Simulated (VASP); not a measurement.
# Si5GeC6 (P3m1) in VASP: relaxation of cell and atoms with PBE

Aim: the relaxation of cell and atoms of Si5GeC6 with PBE.

All numbers are computed with VASP 6.6.1; they aren't measurements. Logs are shortened: lines on timing, memory, paths and dates and some standing lists are left out, and cuts for length are marked.

**1. The cell of the first run**

Symmetry: P3m1, No. 156, trigonal system. The conventional cell has a = 3.119 Å, b = 3.119 Å, c = 15.371 Å, α = 90.00°, β = 90.00°, γ = 120.00°. Si (site symmetry 3m) has 4 C at 1.90 to 1.91 Å within 2.5 Å. Si (site symmetry 3m) has 4 C at 1.91 Å within 2.5 Å. Si (site symmetry 3m) has 4 C at 1.90 to 1.91 Å within 2.5 Å. Within 2.5 Å of Si (site symmetry 3m) lie 4 C at 1.91 Å. Within 2.5 Å of Si (site symmetry 3m) lie 4 C at 1.91 Å. Within 2.6 Å of Ge (site symmetry 3m) lie 4 C at 1.94 to 2.01 Å. C (site symmetry 3m) has 4 Si at 1.91 Å within 2.5 Å. Within 2.5 Å of C (site symmetry 3m) lie 4 Si at 1.91 Å.

**2. Relaxation of cell and atoms, PBE**

INCAR reads:

```
SYSTEM = Si5GeC6
ALGO = Normal
EDIFF = 1E-7
EDIFFG = -0.01
ENCUT = 600
GGA = PE
IBRION = 2
ISIF = 3
ISMEAR = 0
LASPH = .TRUE.
LCHARG = .FALSE.
LREAL = .FALSE.
LWAVE = .FALSE.
NELM = 60
NSW = 100
PREC = Accurate
SIGMA = 0.02
```

KPOINTS reads:

```
k-points
0
G
  12 12 2
  0 0 0
```

POSCAR reads:

```
Si5GeC6
1.0
    3.1189135581      0.0000000000      0.0000000000
   -1.5594567790      2.7010583735      0.0000000000
    0.0000000000      0.0000000000     15.3712391686
Si Ge C
5 1 6
Direct
    0.3333333333      0.6666666667      0.0052923647
    0.3333333333      0.6666666667      0.3350850951
    0.3333333333      0.6666666667      0.6645865206
    0.6666666667      0.3333333333      0.1702110810
    0.6666666667      0.3333333333      0.4999307831
    0.6666666667      0.3333333333      0.8344502070
    0.3333333333      0.6666666667      0.1295309878
    0.3333333333      0.6666666667      0.4592341691
    0.3333333333      0.6666666667      0.7878888864
    0.6666666667      0.3333333333      0.2944128022
    0.6666666667      0.3333333333      0.6240986656
    0.6666666667      0.3333333333      0.9652784174
```

Potentials or basis: VASP PAW PBE potentials, release 64 (Si, Ge_d, C).

Run with:

```sh
$ cat potpaw_PBE.64/Si/POTCAR potpaw_PBE.64/Ge_d/POTCAR potpaw_PBE.64/C/POTCAR > POTCAR
$ mpirun -np 1 vasp_std > vasp.out
```

OUTCAR:

```text
SYSTEM = Si5GeC6
   EDIFF = 1E-7
   EDIFFG = -0.01
   ENCUT = 600
   GGA = PE
   IBRION = 2
   ISIF = 3
   ISMEAR = 0
   LASPH = .TRUE.
   LREAL = .FALSE.
   NELM = 60
   NSW = 100
   PREC = Accurate

 ion  position               nearest neighbor table
   1  0.333  0.667  0.005-  12 1.90  12 1.90  12 1.90   7 1.91   4 3.11   4 3.11   4 3.11
   2  0.333  0.667  0.335-  10 1.91  10 1.91  10 1.91   8 1.91   5 3.11   5 3.11   5 3.11   4 3.11
                             4 3.11   4 3.11
   3  0.333  0.667  0.665-   9 1.90  11 1.91  11 1.91  11 1.91   5 3.11   5 3.11   5 3.11
   4  0.667  0.333  0.170-   7 1.91   7 1.91   7 1.91  10 1.91   2 3.11   2 3.11   2 3.11   1 3.11
                             1 3.11   1 3.11
   5  0.667  0.333  0.500-   8 1.91   8 1.91   8 1.91  11 1.91   3 3.11   3 3.11   3 3.11   2 3.11
                             2 3.11   2 3.11
   6  0.667  0.333  0.834-   9 1.94   9 1.94   9 1.94  12 2.01
   7  0.333  0.667  0.130-   4 1.91   4 1.91   4 1.91   1 1.91
   8  0.333  0.667  0.459-   5 1.91   5 1.91   5 1.91   2 1.91
   9  0.333  0.667  0.788-   3 1.90   6 1.94   6 1.94   6 1.94
  10  0.667  0.333  0.294-   2 1.91   2 1.91   2 1.91   4 1.91
  11  0.667  0.333  0.624-   3 1.91   3 1.91   3 1.91   5 1.91
  12  0.667  0.333  0.965-   1 1.90   1 1.90   1 1.90   6 2.01

  LATTYP: Found a hexagonal cell.
 ALAT       =     3.1189135581
 C/A-ratio  =     4.9283953794

  Lattice vectors:

 A1 = (   3.1189135581,   0.0000000000,   0.0000000000)
 A2 = (  -1.5594567790,   2.7010583735,   0.0000000000)
 A3 = (   0.0000000000,   0.0000000000,  15.3712391686)

Analysis of symmetry for initial positions (statically):
=====================================================================
 Subroutine PRICEL returns:
 Original cell was already a primitive cell.

 Routine SETGRP: Setting up the symmetry group for a
 hexagonal supercell.

 Subroutine GETGRP returns: Found  6 space group operations
 (whereof  6 operations were pure point group operations)
 out of a pool of 24 trial point group operations.

The static configuration has the point symmetry C_3v.

Analysis of symmetry for dynamics (positions and initial velocities):
=====================================================================
 Subroutine PRICEL returns:
 Original cell was already a primitive cell.

 Routine SETGRP: Setting up the symmetry group for a
 hexagonal supercell.

 Subroutine GETGRP returns: Found  6 space group operations
 (whereof  6 operations were pure point group operations)
 out of a pool of 24 trial point group operations.

The dynamic configuration has the point symmetry C_3v.

 Subroutine INISYM returns: Found  6 space group operations
 (whereof  6 operations are pure point group operations),
 and found     1 'primitive' translations

----------------------------------------------------------------------------------------

                                     Primitive cell

  volume of cell :     129.4930

  direct lattice vectors                    reciprocal lattice vectors
     3.118913558  0.000000000  0.000000000     0.320624468  0.185112623  0.000000000
    -1.559456779  2.701058373  0.000000000     0.000000000  0.370225246  0.000000000
     0.000000000  0.000000000 15.371239169     0.000000000  0.000000000  0.065056564

  length of vectors
     3.118913558  3.118913558 15.371239169     0.370225246  0.370225246  0.065056564

  position of ions in fractional coordinates (direct lattice)
     0.333333333  0.666666667  0.005292365
     0.333333333  0.666666667  0.335085095
     0.333333333  0.666666667  0.664586521
     0.666666667  0.333333333  0.170211081
     0.666666667  0.333333333  0.499930783
     0.666666667  0.333333333  0.834450207
     0.333333333  0.666666667  0.129530988
     0.333333333  0.666666667  0.459234169
     0.333333333  0.666666667  0.787888886
     0.666666667  0.333333333  0.294412802
     0.666666667  0.333333333  0.624098666
     0.666666667  0.333333333  0.965278417

  ion indices of the primitive-cell ions
   primitive index   ion index
                 1           1
                 2           2
                 3           3
                 4           4
                 5           5
                 6           6
                 7           7
                 8           8
                 9           9
                10          10
                11          11
                12          12

----------------------------------------------------------------------------------------

 KPOINTS: k-points

Automatic generation of k-mesh.
 Grid dimensions read from file:
 generate k-points for:   12   12    2

 Generating k-lattice:

  Cartesian coordinates                     Fractional coordinates (reciprocal lattice)
     0.026718706  0.015426052  0.000000000     0.083333333  0.000000000  0.000000000
     0.000000000  0.030852104  0.000000000     0.000000000  0.083333333  0.000000000
     0.000000000  0.000000000  0.032528282     0.000000000  0.000000000  0.500000000

  Length of vectors
     0.030852104  0.030852104  0.032528282

  Shift w.r.t. Gamma in fractional coordinates (k-lattice)
     0.000000000  0.000000000  0.000000000

 Subroutine IBZKPT returns following result:
 ===========================================

 Found     38 irreducible k-points:

 Following reciprocal coordinates:
            Coordinates               Weight
  0.000000  0.000000  0.000000      1.000000
  0.083333  0.000000  0.000000      6.000000
  0.166667  0.000000  0.000000      6.000000
  0.250000 -0.000000  0.000000      6.000000
  0.333333  0.000000  0.000000      6.000000
  0.416667  0.000000  0.000000      6.000000
[... 16 lines left out ...]
  0.250000 -0.000000  0.500000      6.000000
  0.333333  0.000000  0.500000      6.000000
 [... further k-points ...]
   k-points           NKPTS =     38   k-points in BZ     NKDIM =     38   number of bands    NBANDS=     36
   number of dos      NEDOS =    301   number of ions     NIONS =     12
   total plane-waves  NPLWV =  98784
   dimension x,y,z NGX =    28 NGY =   28 NGZ =  126
   dimension x,y,z NGXF=    56 NGYF=   56 NGZF=  252
   ions per type =               5   1   6
   NGX,Y,Z   is equivalent  to a cutoff of  14.92, 14.92, 13.63 a.u.
   NGXF,Y,Z  is equivalent  to a cutoff of  29.85, 29.85, 27.25 a.u.
 SYSTEM =  Si5GeC6
   PREC   = accura    normal or accurate (medium, high low for compatibility)
   ISTART =      0    job   : 0-new  1-cont  2-samecut
   ICHARG =      2    charge: 1-file 2-atom 10-const
   ISPIN  =      1    spin polarized calculation?
   LNONCOLLINEAR =      F non collinear calculations
   LSORBIT =      F    spin-orbit coupling
   LASPH  =      T    aspherical Exc in radial PAW
   ENCUT  =  600.0 eV  44.10 Ry    6.64 a.u.   6.23  6.23 30.70*2*pi/ulx,y,z
   NELM   =     60;   NELMIN=  2; NELMDL= -5     # of ELM steps
   EDIFF  = 0.1E-06   stopping-criterion for ELM
   LREAL  =      F    real-space projection
   EDIFFG = -.1E-01   stopping-criterion for IOM
   NSW    =    100    number of steps for IOM
   IBRION =      2    ionic relax: 0-MD 1-quasi-New 2-CG
   NFREE  =      1    steps in history (QN), initial steepest desc. (CG)
   ISIF   =      3    stress and relaxation
   ISYM   =      2    0-nonsym 1-usesym 2-fastsym
   POTIM  = 0.5000    time-step for ionic-motion
   TEBEG  =    0.0;   TEEND  =   0.0 temperature during run
   PSTRESS=    0.0 pullay stress
   NELECT =      58.0000    total number of electrons
   NUPDOWN=      -1.0000    fix difference up-down
   EMIN   =  10.00;   EMAX   =-10.00  energy-range for DOS
   EFERMI =   0.00;   METHOD = LEGACY
   ISMEAR =     0;   SIGMA  =   0.02  broadening in eV -4-tet -1-fermi 0-gaus
   EFERMI_NEDOS =   21; number of points for ismear=-14 and -15
   IALGO  =     38    algorithm
   IMIX   =      4    mixing-type and parameters
     AMIX     =   0.40;   BMIX     =  1.00
     AMIX_MAG =   1.60;   BMIX_MAG =  1.00
  volume/ion in A,a.u.               =      10.79        72.82
  Fermi-wavevector in a.u.,A,eV,Ry     =   1.252570  2.367015 21.346620  1.568932
  Thomas-Fermi vector in A             =   2.386464
   LORBIT       =      0    0 simple, 1 ext, 2 COOP (PROOUT), +10 PAW based schemes
   GGA     = PE    functional components
   LHFCALC =     F    Hartree Fock is set to
   AEXX    =    0.0000 exact exchange contribution
   IVDW    =     0    specifies the selected vdW correction
   LEPSILON=     F    determine dielectric tensor
   LRPA    =     F    only Hartree local field effects (RPA)
 conjugate gradient relaxation of ions
 non-spin polarized calculation
 Gauss-broadening in eV      SIGMA  =   0.02
  energy-cutoff  :      600.00
  volume of cell :      129.49
 maximum number of plane-waves:      4370
 NGX is ok and might be reduce to    28
   NGX = 13   NGY = 13   NGZ = 61

--------------------------------------- Ionic step        1  -------------------------------------------

 number of electron      58.0000000 magnetization

 Free energy of the ion-electron system (eV)
  ---------------------------------------------------
  ext. energy  EPLUGINS =         0.00000000
  ---------------------------------------------------
  free energy    TOTEN  =       -88.01075090 eV

  energy without entropy =      -88.01075090  energy(sigma->0) =      -88.01075090

------------------------ aborting loop because EDIFF is reached ----------------------------------------

  FORCE on cell =-STRESS in cart. coord.  units (eV):
  Direction    XX          YY          ZZ          XY          YZ          ZX
  --------------------------------------------------------------------------------------
  -------------------------------------------------------------------------------------
  Total       -0.3517578     -0.3517578     -0.3335369     -0.0000000      0.0000000      0.0000000
  in kB       -4.3521925     -4.3521925     -4.1267511     -0.0000000      0.0000000      0.0000000
  external PRESSURE =      -4.2770453 kB  Pullay stress =       0.0000000 kB
[... 77 lines left out ...]
  energy  without entropy=      -88.0107703634  energy(sigma->0) =      -88.01077036

--------------------------------------- Ionic step        3  -------------------------------------------

 number of electron      58.0000001 magnetization

 Free energy of the ion-electron system (eV)
  ---------------------------------------------------
  ext. energy  EPLUGINS =         0.00000000
  ---------------------------------------------------
  free energy    TOTEN  =       -88.01113638 eV

  energy without entropy =      -88.01113638  energy(sigma->0) =      -88.01113638

 E-fermi :   8.2271     XC(G=0): -11.3471

 val. band max:        8.0652657132   @ k =   0.0000   0.0000   0.0000
 cond. band min:      10.2258719737   @ k =   0.3333   0.3333   0.0000
 fundamental gap:      2.1606062606
 Fermi energy:         8.2271395410

 k-point     1 :       0.0000    0.0000    0.0000
  band No.  band energies     occupation
      1     -15.9551      2.00000
      2     -15.9356      2.00000
      3     -15.9356      2.00000
      4     -15.8457      2.00000
      5     -15.8457      2.00000
      6      -7.6192      2.00000
[... 925 lines left out ...]
     35      12.5327      0.00000
     36      13.6919      0.00000

 [... further k-points ...]

------------------------ aborting loop because EDIFF is reached ----------------------------------------

  FORCE on cell =-STRESS in cart. coord.  units (eV):
  Direction    XX          YY          ZZ          XY          YZ          ZX
  --------------------------------------------------------------------------------------
  -------------------------------------------------------------------------------------
  Total        0.0009216      0.0009216      0.0061132      0.0000000     -0.0000000      0.0000000
  in kB        0.0114272      0.0114272      0.0757988      0.0000000     -0.0000000      0.0000000
  external PRESSURE =       0.0328844 kB  Pullay stress =       0.0000000 kB
[... 27 lines left out ...]
  FREE ENERGIE OF THE ION-ELECTRON SYSTEM (eV)
  ---------------------------------------------------
  free  energy   TOTEN  =       -88.0111363807 eV

  energy  without entropy=      -88.0111363807  energy(sigma->0) =      -88.01113638

 reached required accuracy - stopping structural energy minimisation
```

Wall time 5.6 min (1 thread of Intel Xeon 6975P-C (Granite Rapids), shared host); peak memory 0.43 GiB.

What came out:

```
Free energy                           : -88.0111 eV
Relaxed volume                        : 10.77 Å³/atom
Relaxed cell                          : a = 3.117 Å, b = 3.117 Å, c = 15.361 Å, α = 90.00°, β = 90.00°, γ = 120.00°
Space group after relaxing (to 0.1 Å) : P3m1 (No. 156)
Energy gained by relaxing             : 0.0 meV/atom
Ionic steps                           : 3
Pressure after relaxing               : 0.0 GPa
Largest force after relaxing          : 0.010 eV/Å
Band gap on the k mesh                : 2.16 eV (least direct gap 3.81 eV)
```

Forces on the atoms (eV/Å):
```
Si   0.000  0.000 -0.002
Si   0.000  0.000 -0.003
Si   0.000  0.000  0.004
Si   0.000  0.000 -0.002
Si   0.000  0.000  0.001
Ge   0.000  0.000  0.010
C    0.000  0.000 -0.001
C    0.000  0.000  0.003
C    0.000  0.000  0.000
C    0.000  0.000 -0.002
C    0.000  0.000  0.000
C    0.000  0.000 -0.009
```

The path:
```tsv
step	energy change (eV)	largest force (eV/Å)	pressure (GPa)	volume (Å³)
1	0.0000	0.0197	-0.43	129.49
2	0.0000	0.0250	0.44	128.95
3	-0.0004	0.0096	0.00	129.22
```

Final structure:
```cif
data_structure
_symmetry_space_group_name_H-M 'P 1'
_symmetry_Int_Tables_number 1
_cell_length_a 3.1167
_cell_length_b 3.1167
_cell_length_c 15.3607
_cell_angle_alpha 90.000
_cell_angle_beta 90.000
_cell_angle_gamma 120.000
_cell_volume 129.22
loop_
_atom_site_label
_atom_site_type_symbol
_atom_site_fract_x
_atom_site_fract_y
_atom_site_fract_z
_atom_site_occupancy
Si1 Si 0.33333 0.66667 0.00529 1
Si2 Si 0.33333 0.66667 0.33509 1
Si3 Si 0.33333 0.66667 0.66459 1
Si4 Si 0.66667 0.33333 0.17023 1
Si5 Si 0.66667 0.33333 0.49995 1
Ge1 Ge 0.66667 0.33333 0.83444 1
C1 C 0.33333 0.66667 0.12952 1
C2 C 0.33333 0.66667 0.45923 1
C3 C 0.33333 0.66667 0.78792 1
C4 C 0.66667 0.33333 0.29439 1
C5 C 0.66667 0.33333 0.62408 1
C6 C 0.66667 0.33333 0.96527 1
```

A k mesh can miss the band edges.
